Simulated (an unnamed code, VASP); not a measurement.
One calculation of Al32O47, two programs

```
Al O
1.0
     4.80788    2.77583    8.74841
    -4.80788    2.77583    8.74841
     0.00000   -5.55167    8.74841
Al O
32 47
Direct
  0.32456 0.32508 0.32459
  0.43698 0.42004 0.42762
  0.07430 0.07433 0.07390
  0.17405 0.17817 0.17704
  0.32419 0.32452 0.82399
  0.42612 0.42623 0.92687
  0.07487 0.07380 0.57410
  0.17617 0.17615 0.67644
  0.32420 0.82462 0.32380
  0.42659 0.92659 0.42600
  0.07412 0.57353 0.07462
  0.17692 0.67562 0.17672
  0.32441 0.82355 0.82423
  0.42617 0.92581 0.92677
  0.07699 0.57320 0.57206
  0.17669 0.67633 0.67591
  0.81409 0.32269 0.33015
  0.92650 0.42565 0.42514
  0.57371 0.07447 0.07455
  0.67695 0.17602 0.17607
  0.82444 0.32423 0.82368
  0.92678 0.42647 0.92563
  0.57394 0.07213 0.57528
  0.67704 0.17494 0.67814
  0.82488 0.82338 0.32400
  0.92677 0.92629 0.42569
  0.57450 0.57407 0.07394
  0.67647 0.67634 0.17617
  0.82482 0.82351 0.82449
  0.92665 0.92600 0.92670
  0.57405 0.57419 0.57420
  0.67733 0.67570 0.67578
  0.22185 0.02872 0.37510
  0.47214 0.12559 0.27830
  0.02747 0.37575 0.22275
  0.37505 0.22222 0.02814
  0.12550 0.27759 0.47265
  0.27887 0.47183 0.12525
  0.22269 0.02848 0.87489
  0.47341 0.12627 0.77618
  0.02916 0.37515 0.72154
  0.37669 0.22098 0.52799
  0.12530 0.27872 0.97173
  0.28007 0.47135 0.62481
  0.22365 0.52749 0.37447
  0.47289 0.62560 0.27759
  0.02858 0.87522 0.22175
  0.37562 0.72188 0.02820
  0.12568 0.77850 0.47156
  0.27812 0.97269 0.12492
  0.22240 0.52849 0.87504
  0.47237 0.62474 0.77825
  0.02833 0.87537 0.72177
  0.37530 0.72235 0.52833
  0.12551 0.77826 0.97200
  0.27883 0.97160 0.62537
  0.72192 0.02951 0.37546
  0.97093 0.12546 0.27888
  0.53017 0.37454 0.22124
  0.87572 0.22191 0.02787
  0.77809 0.47265 0.12468
  0.72215 0.02796 0.87585
  0.97221 0.12487 0.77861
  0.52907 0.37479 0.72070
  0.87428 0.22227 0.52922
  0.62544 0.27840 0.97146
  0.77888 0.47191 0.62467
  0.72082 0.52900 0.37569
  0.97213 0.62498 0.27841
  0.52860 0.87552 0.22186
  0.87540 0.72206 0.02838
  0.62559 0.77874 0.47182
  0.77866 0.97198 0.12549
  0.72240 0.52840 0.87476
  0.97285 0.62536 0.77758
  0.52887 0.87437 0.72228
  0.87597 0.72208 0.52803
  0.62551 0.77907 0.97121
  0.77755 0.97406 0.62403
```

Alike in both runs: functional PBE; k mesh 1 × 1 × 1; no spin polarisation.

The unnamed code relaxed the structure, and its values are those at the end. VASP's run is a single point on that final structure, the one shown.

|  | VASP | unnamed code |
| --- | --- | --- |
| version | VASP 6.6.1 | unnamed code |
| potentials or method | VASP PAW PBE potentials, release 64 (Al, O) | plane-wave PAW DFT |
| plane-wave cutoff (eV) | 520 | 420 |
| occupations | gaussian, width 0.01 eV | fixed |
| valence electrons in the cell | 378 | 378 |

|  | VASP | unnamed code | unnamed code less VASP |
| --- | --- | --- | --- |
| gap on the k mesh at the Fermi level (eV) | 3.91 | 3.91 | -0.007 |
| rms of the force components (eV/Å) | 0.008 | 0.007 | -0.0008 |

Time and hardware:

- unnamed code: 3.9 s of wall time on 1 NVIDIA H100 GPU, with 4 threads of an AMD EPYC 7R13 (Zen 3).

Each run was timed once on a host shared with other jobs, which can slow it. The unnamed code's time covers its whole relaxation, of 4 steps. The unnamed code was a development build.
